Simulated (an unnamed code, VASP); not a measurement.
## Al2Si in VASP and in the unnamed code

The input INCAR:

```
SYSTEM = Al2Si
  PREC = Accurate
  ENCUT = 500
  EDIFF = 1E-7
  ISMEAR = 0
  SIGMA = 0.1
  LREAL = .FALSE.
  LASPH = .TRUE.
  NELM = 120
  ALGO = Normal
  ISIF = 3
  LWAVE = .FALSE.
  LCHARG = .FALSE.
  GGA = PE
  IBRION = 2
  NSW = 90
  EDIFFG = -0.04
  GGA_COMPAT = .FALSE.
  NELMIN = 4
```

File KPOINTS:

```
regular mesh
0
G
  6 6 4
  0 0 0
```

Contents of POSCAR:

```
Al2Si
1.0
    2.7335548900      0.0000000000      0.0000000000
    0.0000000000      2.7335548900      0.0000000000
    0.0000000000      0.0000000000      5.6667670900
Al Si
2 1
Direct
    0.5000000000      0.5000000000      0.2843227100
    0.5000000000      0.5000000000      0.7156772900
    0.0000000000      0.0000000000      0.0000000000
```

Input for the unnamed code:

```yaml
crystal:
  lattice:
    - [2.73355489, 0.0, 0.0]
    - [0.0, 2.73355489, 0.0]
    - [0.0, 0.0, 5.66676709]
  atoms:
    - { symbol: Al, position: [0.5, 0.5, 0.28432271] }
    - { symbol: Al, position: [0.5, 0.5, 0.71567729] }
    - { symbol: Si, position: [0.0, 0.0, 0.0] }
basis:
  ecutwfc: 420
kpoints:
  mp_grid: { grid: [6, 6, 4] }
hamiltonian:
  xc: pbe
scf:
  occupations: { method: gaussian, width: 0.1 }
  lower_state_search: "off"
output:
  forces: true
  stress: true
  eigenvalues: true
relax:
  adjacent_minimum: "off"
  f_tol: 0.04
  max_steps: 70
  cell: { stress_tol: 0.4 }
```

Change from the starting cell: species swapped into the Ga2Cu type (P4/mmm, No. 123).

Alike in both runs: task relaxation of cell and atoms; functional PBE; k mesh 6 × 6 × 4; occupations gaussian, width 0.1 eV; no spin polarisation.

|  | VASP | unnamed code |
| --- | --- | --- |
| version | VASP 6.6.1 | unnamed code |
| potentials or method | VASP PAW PBE potentials, release 64 (Al, Si) | scalar-relativistic, plane waves, PAW |
| plane-wave cutoff (eV) | 500 | 420 |
| valence electrons in the cell | 10 | 10 |

The unnamed code gave:

```
gap on the k mesh at the Fermi level, each at its own relaxed structure (eV)  : none
relaxed volume (Å³/atom)                                                      : 18.50
relaxed length of the cell vector where the two differ most in proportion (Å) : 5.438
```

**Question.** Estimate VASP's values.

**Answer.** gap on the k mesh at the Fermi level, each at its own relaxed structure (eV): none; relaxed volume (Å³/atom): 17.36; relaxed length of the cell vector where the two differ most in proportion (Å): 6.146.

A gap of «none» marks a metal or a gap that the smearing closes. One of these differences is far larger than is usual between the two programs; its cause wasn't traced.

The k mesh is coarse, so the values compare programs but aren't converged. Noted on VASP's run: the volume moved by over 15 %.

How long it took:

- unnamed code: 15 s of wall time on 1 thread of an Arm Neoverse V1, started by `dft run input.yaml --threads 1 --pin off --max-ram 2560MiB --backend cpu --events-out ev --progress --plain --runs-dir out`.

Each time is that of a single run on a shared host, so it is rough. The unnamed code's time covers its whole relaxation, of 14 steps. The unnamed code was a development build. These times show the scale of the cost.
